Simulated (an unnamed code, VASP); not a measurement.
**SnO2 in VASP and in the unnamed code**

```xyz
3
Lattice="1.5614 0.9015 4.5633 -1.5614 0.9015 4.5633 0.0000 -1.8030 4.5633" Properties=species:S:1:pos:R:3 pbc="T T T"
Sn    0.0000    0.0000    7.1773
O     0.0000    0.0000    3.1243
O     0.0000    0.0000   10.2334
```

Alike in both runs: task single point; functional PBE; k mesh 12 × 12 × 12; occupations gaussian, width 0.02 eV; no spin polarisation.

|  | VASP | unnamed code |
| --- | --- | --- |
| version | VASP 6.6.1 | unnamed code |
| potentials or method | VASP PAW PBE potentials, release 64 (Sn_d, O) | scalar-relativistic, plane waves, PAW |
| plane-wave cutoff (eV) | 520 | 420 |
| valence electrons in the cell | 26 | 26 |

The unnamed code gave:

| Property | Result |
| --- | --- |
| gap on the k mesh at the Fermi level (eV) | 0.19 |
| least direct gap on the mesh (eV) | 0.19 |
| pressure (GPa) | 27.8 |
| traceless stress, the component that is largest in VASP (GPa) | -48.07 |
| rms of the force components (eV/Å) | 3.390 |

Estimate VASP's values.

gap on the k mesh at the Fermi level (eV): 0.16; least direct gap on the mesh (eV): 0.16; pressure (GPa): 28.1; traceless stress, the component that is largest in VASP (GPa): -48.48; rms of the force components (eV/Å): 3.382.

Atom by atom the forces differ by 0.018 eV/Å (rms over components). The functional is the same, so the differences come from potentials, cutoffs and numerics.
